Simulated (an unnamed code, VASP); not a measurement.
Ni in VASP and in the unnamed code

```
Ni
1.0
     0.00000    1.71044    1.71044
     1.71044    0.00000    1.71044
     1.71044    1.71044    0.00000
Ni
1
Cartesian
  0.0000 0.0000 0.0000
```

Alike in both runs: task single point; functional LDA; k mesh 16 × 16 × 16; occupations methfessel-paxton of order 1, width 0.6 eV; no spin polarisation.

|  | VASP | unnamed code |
| --- | --- | --- |
| version | VASP 6.6.1 | unnamed code |
| potentials or method | VASP PAW LDA potentials, release 64 (Ni), cutoff 600 eV | plane waves (420 eV) with PAW, scalar-relativistic |
| valence electrons in the cell | 10 | 18 |

|  | VASP | unnamed code | unnamed code less VASP |
| --- | --- | --- | --- |
| pressure (GPa) | -0.5 | -0.3 | +0.18 |

LDA's correlation is that of Perdew and Zunger in VASP and of Perdew and Wang (1992) in the unnamed code. VASP's potentials hold 10 valence electrons a cell and the unnamed code's 18, so a difference there can come from the potentials and not from the codes.

Time and hardware:

|  | VASP | unnamed code |
| --- | --- | --- |
| wall time | not given | 0.88 s |
| run on | 1 core | 2 threads |
| processor | Intel Xeon 6975P-C | Arm Neoverse V1 |
| launch command | `mpirun -np 1 vasp_std > vasp.out` | `dft run input.yaml --threads 2 --pin off --max-ram 5120MiB --backend cpu --events-out ev --progress --plain --runs-dir out` |

Each run was timed once on a host shared with other jobs, which can slow it. A run may also have computed things that aren't shown. The unnamed code was a development build.
